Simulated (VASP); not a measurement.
# MoSeS in VASP: single point with PBEsol+D4

Aim: the single point of MoSeS with PBEsol+D4.

Everything below comes from runs of VASP 6.6.1. Logs are shortened: lines on timing, memory, paths and dates and some standing lists are left out, and cuts for length are marked.

## Step 1: The cell of the first run

The cell holds a slab with vacuum, 3 atoms: a = 3.185 Å, b = 3.185 Å, c = 25.075 Å, α = 90.00°, β = 90.00°, γ = 120.00°.

## Step 2: Single point, PBEsol+D4

Input file INCAR:

```
SYSTEM = MoSeS
PREC = Accurate
ENCUT = 400
EDIFF = 1E-6
ISMEAR = 0
SIGMA = 0.04
LREAL = .False.
LASPH = .True.
NELM = 120
ALGO = Normal
ISIF = 2
LWAVE = .False.
LCHARG = .False.
LDIPOL = .True.
IDIPOL = 3
DIPOL = 0.5 0.5 0.638
GGA = PS
IVDW = 13
NBANDS = 20
GGA_COMPAT = .False.
NELMDL = -8
```

Input file KPOINTS:

```
regular mesh
0
Gamma
  12 12 1
  0 0 0
```

Input file POSCAR:

```
MoSeS
1.0
    3.1854261521      0.0000000000      0.0000000000
   -1.5927130761      2.7586599696      0.0000000000
    0.0000000000      0.0000000000     25.0752403944
S Mo Se
1 1 1
Direct
    0.6666666667      0.3333333333      0.5738426683
    0.3333333333      0.6666666667      0.6362225491
    0.6666666667      0.3333333333      0.7042519943
```

Potentials or basis: VASP PAW PBE potentials, release 64 (S, Mo_sv, Se).

The run is started by

```console
$ cat potpaw_PBE.64/S/POTCAR potpaw_PBE.64/Mo_sv/POTCAR potpaw_PBE.64/Se/POTCAR > POTCAR
$ mpirun -np 1 vasp_std > vasp.out
```

OUTCAR:

```text
SYSTEM = MoSeS
   PREC = Accurate
   ENCUT = 400
   EDIFF = 1E-6
   ISMEAR = 0
   LREAL = .False.
   LASPH = .True.
   NELM = 120
   ISIF = 2
   GGA = PS
   IVDW = 13
   NELMDL = -8

 ion  position               nearest neighbor table
   1  0.667  0.333  0.574-   2 2.41   2 2.41   2 2.41
   2  0.333  0.667  0.636-   1 2.41   1 2.41   1 2.41   3 2.51   3 2.51   3 2.51
   3  0.667  0.333  0.704-   2 2.51   2 2.51   2 2.51

  LATTYP: Found a hexagonal cell.
 ALAT       =     3.1854261521
 C/A-ratio  =     7.8718636682

  Lattice vectors:

 A1 = (   3.1854261521,   0.0000000000,   0.0000000000)
 A2 = (  -1.5927130761,   2.7586599696,   0.0000000000)
 A3 = (   0.0000000000,   0.0000000000,  25.0752403944)

Analysis of symmetry for initial positions (statically):
=====================================================================
 Subroutine PRICEL returns:
 Original cell was already a primitive cell.

 Routine SETGRP: Setting up the symmetry group for a
 hexagonal supercell.

 Subroutine GETGRP returns: Found  6 space group operations
 (whereof  6 operations were pure point group operations)
 out of a pool of 24 trial point group operations.

The static configuration has the point symmetry C_3v.

Analysis of symmetry for dynamics (positions and initial velocities):
=====================================================================
 Subroutine PRICEL returns:
 Original cell was already a primitive cell.

 Routine SETGRP: Setting up the symmetry group for a
 hexagonal supercell.

 Subroutine GETGRP returns: Found  6 space group operations
 (whereof  6 operations were pure point group operations)
 out of a pool of 24 trial point group operations.

The dynamic configuration has the point symmetry C_3v.

 Subroutine INISYM returns: Found  6 space group operations
 (whereof  6 operations are pure point group operations),
 and found     1 'primitive' translations

----------------------------------------------------------------------------------------

                                     Primitive cell

  volume of cell :     220.3489

  direct lattice vectors                    reciprocal lattice vectors
     3.185426152  0.000000000  0.000000000     0.313929739  0.181247419  0.000000000
    -1.592713076  2.758659970  0.000000000     0.000000000  0.362494838  0.000000000
     0.000000000  0.000000000 25.075240394     0.000000000  0.000000000  0.039879977

  length of vectors
     3.185426152  3.185426152 25.075240394     0.362494838  0.362494838  0.039879977

  position of ions in fractional coordinates (direct lattice)
     0.666666667  0.333333333  0.573842668
     0.333333333  0.666666667  0.636222549
[... 83 lines left out ...]
   PSTRESS=    0.0 pullay stress
   NELECT =      26.0000    total number of electrons
   NUPDOWN=      -1.0000    fix difference up-down
   EMIN   =  10.00;   EMAX   =-10.00  energy-range for DOS
   EFERMI =   0.00;   METHOD = LEGACY
   ISMEAR =     0;   SIGMA  =   0.04  broadening in eV -4-tet -1-fermi 0-gaus
   EFERMI_NEDOS =   21; number of points for ismear=-14 and -15
   IALGO  =     38    algorithm
   IMIX   =      4    mixing-type and parameters
     AMIX     =   0.40;   BMIX     =  1.00
     AMIX_MAG =   1.60;   BMIX_MAG =  1.00
  volume/ion in A,a.u.               =      73.45       495.66
  Fermi-wavevector in a.u.,A,eV,Ry     =   0.802963  1.517381  8.772356  0.644750
  Thomas-Fermi vector in A             =   1.910741
   LORBIT       =      0    0 simple, 1 ext, 2 COOP (PROOUT), +10 PAW based schemes
   GGA     = PS    functional components
   LHFCALC =     F    Hartree Fock is set to
   AEXX    =    0.0000 exact exchange contribution
   IVDW    =    13    specifies the selected vdW correction
   LEPSILON=     F    determine dielectric tensor
   LRPA    =     F    only Hartree local field effects (RPA)
 non-spin polarized calculation
 Gauss-broadening in eV      SIGMA  =   0.04
  energy-cutoff  :      400.00
  volume of cell :      220.35
 maximum number of plane-waves:      4039
 NGX is ok and might be reduce to    24
   NGX = 11   NGY = 11   NGZ = 81

 dipolmoment           0.000000      0.000000      0.000018 electrons x Angstroem

 number of electron      25.9999998 magnetization

 dipolmoment           0.000000      0.000000     -0.033364 electrons x Angstroem

 Free energy of the ion-electron system (eV)
  ---------------------------------------------------
  ext. energy  EPLUGINS =         0.00000000
  ---------------------------------------------------
  free energy    TOTEN  =       -22.46781114 eV

  energy without entropy =      -22.46781114  energy(sigma->0) =      -22.46781114

 E-fermi :  -2.1843     XC(G=0):  -3.1916

 val. band max:       -2.5201856819   @ k =   0.3333   0.3333   0.0000
 cond. band min:      -0.8503723232   @ k =   0.1667   0.1667   0.0000
 fundamental gap:      1.6698133587
 Fermi energy:        -2.1843016472

 k-point     1 :       0.0000    0.0000    0.0000
  band No.  band energies     occupation
      1     -63.2020      2.00000
      2     -37.4269      2.00000
      3     -37.1600      2.00000
      4     -37.1600      2.00000
      5     -16.9371      2.00000
      6     -15.5909      2.00000
[... 426 lines left out ...]
     19       4.5831      0.00000
     20       6.8695      0.00000

------------------------ aborting loop because EDIFF is reached ----------------------------------------

 vacuum level on the upper side and lower side of the slab       (xc-potential included)        -0.345         0.326

  DFT-D4 for vdW energy calculation

  Edisp (eV):   -0.53937

  FORCE on cell =-STRESS in cart. coord.  units (eV):
  Direction    XX          YY          ZZ          XY          YZ          ZX
  --------------------------------------------------------------------------------------
  -------------------------------------------------------------------------------------
  Total      -0.44532    -0.44532    -1.19021     0.00000     0.00000     0.00000
  in kB      -3.23793    -3.23793    -8.65409     0.00000     0.00000     0.00000
  external pressure =       -5.04 kB  Pullay stress =        0.00 kB

 VOLUME and BASIS-vectors are now :
 -----------------------------------------------------------------------------
  energy-cutoff  :      400.00
  volume of cell :      220.35
      direct lattice vectors                 reciprocal lattice vectors
     3.185426152  0.000000000  0.000000000     0.313929739  0.181247419  0.000000000
    -1.592713076  2.758659970  0.000000000     0.000000000  0.362494838  0.000000000
     0.000000000  0.000000000 25.075240394     0.000000000  0.000000000  0.039879977

 POSITION                                       TOTAL-FORCE (eV/Angst)
 -----------------------------------------------------------------------------------
      1.59271      0.91955     14.38924        -0.000000      0.000000      0.600144
     -0.00000      1.83911     15.95343         0.000000     -0.000000     -0.515537
      1.59271      0.91955     17.65929        -0.000000      0.000000     -0.084608
 -----------------------------------------------------------------------------------
    total drift:                                0.000000     -0.000000     -0.000330

  FREE ENERGIE OF THE ION-ELECTRON SYSTEM (eV)
  ---------------------------------------------------
  free  energy   TOTEN  =       -23.0071848837 eV

  energy  without entropy=      -23.0071848837  energy(sigma->0) =      -23.00718488

 vacuum level on the upper side and lower side of the slab         2.729         3.417
```

OSZICAR:

```text
N       E                     dE             d eps       ncg     rms          rms(c)
DAV:   1     0.125735565542E+03    0.12574E+03   -0.12098E+04  1064   0.822E+02
DAV:   2    -0.136828634884E+02   -0.13942E+03   -0.13626E+03  1064   0.195E+02
DAV:   3    -0.236239409320E+02   -0.99411E+01   -0.98765E+01  1024   0.472E+01
[... 18 lines left out ...]
DAV:  22    -0.224677870406E+02   -0.43990E-04   -0.21536E-06   804   0.422E-03    0.243E-03
DAV:  23    -0.224677954105E+02   -0.83699E-05   -0.10721E-07   728   0.121E-03    0.172E-03
DAV:  24    -0.224678083336E+02   -0.12923E-04   -0.49635E-07   700   0.180E-03    0.358E-04
DAV:  25    -0.224678103571E+02   -0.20235E-05   -0.53001E-08   660   0.672E-04    0.256E-04
DAV:  26    -0.224678111396E+02   -0.78250E-06   -0.16858E-08   556   0.348E-04
   1 F= -.23007185E+02 E0= -.23007185E+02  d E =-.747279E-34
```

stdout:

```text
POSCAR found type information on POSCAR S MoSe
 POSCAR found :  3 types and       3 ions
 scaLAPACK will be used
 -----------------------------------------------------------------------------
|                                                                             |
|                                                                             |
|     You enforced a specific xc type in the INCAR file but a different       |
|     I HOPE YOU KNOW WHAT YOU ARE DOING!                                     |
|                                                                             |
 -----------------------------------------------------------------------------

 LDA part: xc-table for (Slater+PW92), standard interpolation
 POSCAR, INCAR and KPOINTS ok, starting setup
 FFT: planning ... GRIDC
 FFT: planning ... GRID_SOFT
 FFT: planning ... GRID
 WAVECAR not read
 entering main loop
```

It took 3.3 min on 1 thread of AMD EPYC 7R43 (Zen 3), shared host; peak memory 0.27 GiB.

Results:

```
Free energy                : -23.0072 eV
Largest force              : 0.600 eV/Å
Band gap on the k mesh     : 1.67 eV (least direct gap 1.79 eV)
Dispersion energy per atom : -0.180 eV
```

Forces in eV/Å, atoms in the order of the input:
```
S    0.000  0.000  0.600
Mo   0.000  0.000 -0.516
Se   0.000  0.000 -0.085
```

Caveat: the PAW data sets were made with another functional, which shifts forces and pressure a little.
